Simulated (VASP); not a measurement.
# Ba (P-1) in VASP: single point with PBEsol

Aim: the single point of Ba with PBEsol.

Program: VASP 6.6.1. These are calculated values, not measurements. Logs are shortened: lines on timing, memory, paths and dates and some standing lists are left out, and cuts for length are marked.

### Step 1. The cell of the first run

The typed cell holds 1 atom: a = 4.342 Å, b = 4.481 Å, c = 3.962 Å, α = 91.01°, β = 90.07°, γ = 121.21°.

### Step 2. Single point, PBEsol (the cell strained at random)

INCAR

```
SYSTEM = Ba
  ALGO = Normal
  EDIFF = 1E-6
  ENCUT = 500
  GGA = PS
  GGA_COMPAT = .False.
  ISIF = 2
  ISMEAR = 0
  LASPH = .True.
  LCHARG = .True.
  LELF = .True.
  LREAL = .False.
  LVHAR = .True.
  LWAVE = .False.
  NBANDS = 11
  NELM = 120
  PREC = Accurate
  SIGMA = 0.1
```

KPOINTS

```
k-points
0
Gamma
  10 10 10
  0 0 0
```

POSCAR

```
Ba
1.0
    4.3411913679     -0.0862322740     -0.0030181296
   -2.2452750239      3.8772281255     -0.0389297977
   -0.0027393893     -0.0423822660      3.9612743447
Ba
1
Direct
    0.0000000000      0.0000000000      0.0000000000
```

Potentials or basis: VASP PAW PBE potentials, release 64 (Ba_sv).

Command:

```console
$ cat potpaw_PBE.64/Ba_sv/POTCAR > POTCAR
$ mpirun -np 1 vasp_std > vasp.out
```

OUTCAR:

```text
SYSTEM = Ba
   EDIFF = 1E-6
   ENCUT = 500
   GGA = PS
   ISIF = 2
   ISMEAR = 0
   LASPH = .True.
   LREAL = .False.
   NELM = 120
   PREC = Accurate

 ion  position               nearest neighbor table
   1  0.000  0.000  0.000-

  LATTYP: Found a triclinic cell.
 ALAT       =     4.3320058282
 B/A-ratio  =     1.0023183144
 C/A-ratio  =     0.9144729184
 COS(alpha) =     0.0011739487
 COS(beta)  =     0.0193796942
 COS(gamma) =     0.4663528261

  Lattice vectors:

 A1 = (   2.0959163440,   3.7909958515,  -0.0419479273)
 A2 = (   4.3411913679,  -0.0862322740,  -0.0030181296)
 A3 = (   0.0027393893,   0.0423822660,  -3.9612743447)

Analysis of symmetry for initial positions (statically):
=====================================================================
 Subroutine PRICEL returns:
 Original cell was already a primitive cell.

 Routine SETGRP: Setting up the symmetry group for a
 triclinic supercell.

 Subroutine GETGRP returns: Found  2 space group operations
 (whereof  2 operations were pure point group operations)
 out of a pool of  2 trial point group operations.

The static configuration has the point symmetry S_2 .

Analysis of symmetry for dynamics (positions and initial velocities):
=====================================================================
 Subroutine PRICEL returns:
 Original cell was already a primitive cell.

 Routine SETGRP: Setting up the symmetry group for a
 triclinic supercell.

 Subroutine GETGRP returns: Found  2 space group operations
 (whereof  2 operations were pure point group operations)
 out of a pool of  2 trial point group operations.

The dynamic configuration has the point symmetry S_2 .

 Subroutine INISYM returns: Found  2 space group operations
 (whereof  2 operations are pure point group operations),
 and found     1 'primitive' translations

----------------------------------------------------------------------------------------

                                     Primitive cell

  volume of cell :      65.9009

  direct lattice vectors                    reciprocal lattice vectors
     4.341191368 -0.086232274 -0.003018130     0.233033521  0.134964159  0.001605154
    -2.245275024  3.877228125 -0.038929798     0.005185327  0.260947068  0.002795498
    -0.002739389 -0.042382266  3.961274345     0.000228510  0.002667312  0.252472711

  length of vectors
     4.342048780  4.480588510  3.961502012     0.269300061  0.261013553  0.252486904

  position of ions in fractional coordinates (direct lattice)
     0.000000000  0.000000000  0.000000000

  ion indices of the primitive-cell ions
   primitive index   ion index
                 1           1

----------------------------------------------------------------------------------------

 KPOINTS: k-points

Automatic generation of k-mesh.
 Grid dimensions read from file:
 generate k-points for:   10   10   10

 Generating k-lattice:

  Cartesian coordinates                     Fractional coordinates (reciprocal lattice)
     0.023303352  0.013496416  0.000160515     0.100000000  0.000000000  0.000000000
     0.000518533  0.026094707  0.000279550    -0.000000000  0.100000000  0.000000000
     0.000022851  0.000266731  0.025247271     0.000000000 -0.000000000  0.100000000

  Length of vectors
     0.026930006  0.026101355  0.025248690

  Shift w.r.t. Gamma in fractional coordinates (k-lattice)
     0.000000000  0.000000000  0.000000000

 Subroutine IBZKPT returns following result:
 ===========================================

 Found    504 irreducible k-points:

 Following reciprocal coordinates:
            Coordinates               Weight
  0.000000  0.000000  0.000000      1.000000
  0.100000 -0.000000 -0.000000      2.000000
  0.200000 -0.000000 -0.000000      2.000000
  0.300000 -0.000000  0.000000      2.000000
  0.400000 -0.000000 -0.000000      2.000000
  0.500000  0.000000 -0.000000      1.000000
[... 16 lines left out ...]
 -0.400000  0.200000 -0.000000      2.000000
 -0.300000  0.200000 -0.000000      2.000000
 [... further k-points ...]
   k-points           NKPTS =    504   k-points in BZ     NKDIM =    504   number of bands    NBANDS=     11
   number of dos      NEDOS =    301   number of ions     NIONS =      1
   total plane-waves  NPLWV =  34560
   dimension x,y,z NGX =    32 NGY =   36 NGZ =   30
   dimension x,y,z NGXF=    64 NGYF=   72 NGZF=   60
   ions per type =               1
   NGX,Y,Z   is equivalent  to a cutoff of  12.25, 13.36, 12.59 a.u.
   NGXF,Y,Z  is equivalent  to a cutoff of  24.50, 26.71, 25.18 a.u.
 SYSTEM =  Ba
   PREC   = accura    normal or accurate (medium, high low for compatibility)
   ISTART =      0    job   : 0-new  1-cont  2-samecut
   ICHARG =      2    charge: 1-file 2-atom 10-const
   ISPIN  =      1    spin polarized calculation?
   LNONCOLLINEAR =      F non collinear calculations
   LSORBIT =      F    spin-orbit coupling
   LASPH  =      T    aspherical Exc in radial PAW
   ENCUT  =  500.0 eV  36.75 Ry    6.06 a.u.   7.92  8.17  7.22*2*pi/ulx,y,z
   NELM   =    120;   NELMIN=  2; NELMDL= -5     # of ELM steps
   EDIFF  = 0.1E-05   stopping-criterion for ELM
   LREAL  =      F    real-space projection
   EDIFFG = 0.1E-04   stopping-criterion for IOM
   NSW    =      0    number of steps for IOM
   IBRION =     -1    ionic relax: 0-MD 1-quasi-New 2-CG
   NFREE  =      0    steps in history (QN), initial steepest desc. (CG)
   ISIF   =      2    stress and relaxation
   ISYM   =      2    0-nonsym 1-usesym 2-fastsym
   POTIM  = 0.5000    time-step for ionic-motion
   TEBEG  =    0.0;   TEEND  =   0.0 temperature during run
   PSTRESS=    0.0 pullay stress
   NELECT =      10.0000    total number of electrons
   NUPDOWN=      -1.0000    fix difference up-down
   EMIN   =  10.00;   EMAX   =-10.00  energy-range for DOS
   EFERMI =   0.00;   METHOD = LEGACY
   ISMEAR =     0;   SIGMA  =   0.10  broadening in eV -4-tet -1-fermi 0-gaus
   EFERMI_NEDOS =   21; number of points for ismear=-14 and -15
   IALGO  =     38    algorithm
   IMIX   =      4    mixing-type and parameters
     AMIX     =   0.40;   BMIX     =  1.00
     AMIX_MAG =   1.60;   BMIX_MAG =  1.00
  volume/ion in A,a.u.               =      65.90       444.72
  Fermi-wavevector in a.u.,A,eV,Ry     =   0.873195  1.650099 10.374020  0.762469
  Thomas-Fermi vector in A             =   1.992551
   LORBIT       =      0    0 simple, 1 ext, 2 COOP (PROOUT), +10 PAW based schemes
   GGA     = PS    functional components
   LHFCALC =     F    Hartree Fock is set to
   AEXX    =    0.0000 exact exchange contribution
   IVDW    =     0    specifies the selected vdW correction
   LEPSILON=     F    determine dielectric tensor
   LRPA    =     F    only Hartree local field effects (RPA)
 non-spin polarized calculation
 Gauss-broadening in eV      SIGMA  =   0.10
  energy-cutoff  :      500.00
  volume of cell :       65.90
 maximum number of plane-waves:      1694
   NGX = 15   NGY = 17   NGZ = 15

 number of electron      10.0000000 magnetization

 Free energy of the ion-electron system (eV)
  ---------------------------------------------------
  ext. energy  EPLUGINS =         0.00000000
  ---------------------------------------------------
  free energy    TOTEN  =        -1.94583374 eV

  energy without entropy =       -1.94100962  energy(sigma->0) =       -1.94342168

 E-fermi :   1.4311     XC(G=0):  -7.3523

 val. band max:        1.4287630067   @ k =   0.5000   0.1000   0.3000
 cond. band min:       1.4328927549   @ k =   0.3000   0.4000   0.1000
 fundamental gap:      0.0041297482
 Fermi energy:         1.4311083126

 k-point     1 :       0.0000    0.0000    0.0000
  band No.  band energies     occupation
      1     -27.7442      2.00000
      2     -12.6940      2.00000
      3     -12.6721      2.00000
      4     -12.5781      2.00000
      5      -1.2968      2.00000
      6       1.4939      0.37423
      7       2.8070      0.00000
      8       3.2712      0.00000
      9       6.0197      0.00000
     10       6.0994      0.00000
     11       7.3379      0.00000

 k-point     2 :       0.1000   -0.0000   -0.0000
  band No.  band energies     occupation
      1     -27.7405      2.00000
      2     -12.7181      2.00000
      3     -12.7056      2.00000
      4     -12.5734      2.00000
      5      -1.1279      2.00000
      6       1.5651      0.05803
      7       2.9603      0.00000
      8       2.9868      0.00000
      9       5.7839      0.00000
     10       5.9707      0.00000
     11       7.8994      0.00000

 k-point     3 :       0.2000   -0.0000   -0.0000
  band No.  band energies     occupation
      1     -27.7308      2.00000
      2     -12.8353      2.00000
      3     -12.7360      2.00000
      4     -12.5611      2.00000
      5      -0.6696      2.00000
      6       1.7307      0.00002
      7       2.4336      0.00000
      8       3.4833      0.00000
      9       5.2065      0.00000
     10       5.8485      0.00000
     11       8.5914      0.00000

 k-point     4 :       0.3000   -0.0000    0.0000
  band No.  band energies     occupation
      1     -27.7188      2.00000
      2     -12.9746      2.00000
      3     -12.7730      2.00000
      4     -12.5457      2.00000
      5      -0.0744      2.00000
      6       1.7089      0.00009
      7       2.2740      0.00000
      8       4.2759      0.00000
      9       4.7021      0.00000
     10       5.7081      0.00000
     11       7.6710      0.00000

 k-point     5 :       0.4000   -0.0000   -0.0000
  band No.  band energies     occupation
      1     -27.7091      2.00000
      2     -13.0831      2.00000
      3     -12.8025      2.00000
      4     -12.5332      2.00000
      5       0.3731      2.00000
      6       1.6545      0.00158
      7       2.3901      0.00000
      8       4.3748      0.00000
      9       5.2684      0.00000
     10       5.6018      0.00000
     11       7.1959      0.00000
[... 211 lines left out ...]
 k-point    21 :       0.4000    0.2000   -0.0000
  band No.  band energies     occupation
      1     -27.7046      2.00000
      2     -13.0742      2.00000
      3     -12.8874      2.00000
      4     -12.5272      2.00000
      5       1.0017      2.00000
      6       1.7501      0.00001
      7       2.1238      0.00000
      8       4.4357      0.00000
      9       5.1541      0.00000
     10       5.7795      0.00000
     11       6.2543      0.00000

 k-point    22 :       0.5000    0.2000   -0.0000
  band No.  band energies     occupation
      1     -27.7077      2.00000
      2     -13.0551      2.00000
      3     -12.8624      2.00000
      4     -12.5312      2.00000
      5       0.8394      2.00000
      6       1.6140      0.00970
      7       2.1502      0.00000
      8       4.4776      0.00000
      9       5.2549      0.00000
     10       5.4052      0.00000
     11       6.6578      0.00000

 k-point    23 :      -0.4000    0.2000   -0.0000
  band No.  band energies     occupation
      1     -27.7157      2.00000
      2     -13.0016      2.00000
      3     -12.8014      2.00000
      4     -12.5413      2.00000
      5       0.2838      2.00000
      6       1.7313      0.00002
      7       2.0285      0.00000
      8       4.6203      0.00000
      9       4.7659      0.00000
     10       5.5205      0.00000
     11       7.2618      0.00000

 k-point    24 :      -0.3000    0.2000   -0.0000
  band No.  band energies     occupation
      1     -27.7254      2.00000
      2     -12.9211      2.00000
      3     -12.7393      2.00000
      4     -12.5538      2.00000
      5      -0.3104      2.00000
      6       1.8178      0.00000
      7       2.0619      0.00000
      8       4.1329      0.00000
      9       4.8780      0.00000
     10       5.8033      0.00000
     11       7.8139      0.00000

 [... further k-points ...]

------------------------ aborting loop because EDIFF is reached ----------------------------------------

  FORCE on cell =-STRESS in cart. coord.  units (eV):
  Direction    XX          YY          ZZ          XY          YZ          ZX
  --------------------------------------------------------------------------------------
  -------------------------------------------------------------------------------------
  Total       -0.4617238     -0.5657727     -0.1605305      0.1090933     -0.0331649     -0.0018095
  in kB      -11.2253957    -13.7550233     -3.9028065      2.6522681     -0.8063018     -0.0439927
  external PRESSURE =      -9.6277418 kB  Pullay stress =       0.0000000 kB

 VOLUME and BASIS-vectors are now :
 -----------------------------------------------------------------------------
  energy-cutoff  :      500.00
  volume of cell :       65.90
      direct lattice vectors                 reciprocal lattice vectors
     4.341191368 -0.086232274 -0.003018130     0.233033521  0.134964159  0.001605154
    -2.245275024  3.877228125 -0.038929798     0.005185327  0.260947068  0.002795498
    -0.002739389 -0.042382266  3.961274345     0.000228510  0.002667312  0.252472711

 POSITION                                       TOTAL-FORCE (eV/Angst)
 -----------------------------------------------------------------------------------
      0.00000      0.00000      0.00000        -0.000000     -0.000000     -0.000000
 -----------------------------------------------------------------------------------
    total drift:                                0.000000      0.000000     -0.000000

  FREE ENERGIE OF THE ION-ELECTRON SYSTEM (eV)
  ---------------------------------------------------
  free  energy   TOTEN  =        -1.9458337350 eV

  energy  without entropy=       -1.9410096184  energy(sigma->0) =       -1.94342168
```

Run time: 3.3 min. Hardware: 1 thread of Intel Xeon 8481C, shared host; peak memory 0.45 GiB.

What came out:

* Free energy: -1.9458 eV
* Pressure: -1.0 GPa
* Band gap on the k mesh: zero (bands 5 and 6 overlap by 0.40 eV)

Stress tensor (GPa, compression positive):
```
-1.12  0.27  0.00
 0.27 -1.38 -0.08
 0.00 -0.08 -0.39
```

Caveat: the cell differs from its parent crystal (the cell strained at random); the PAW data sets were made with another functional, which shifts forces and pressure a little; spin-orbit coupling is left out, which moves the levels of the heavy elements.
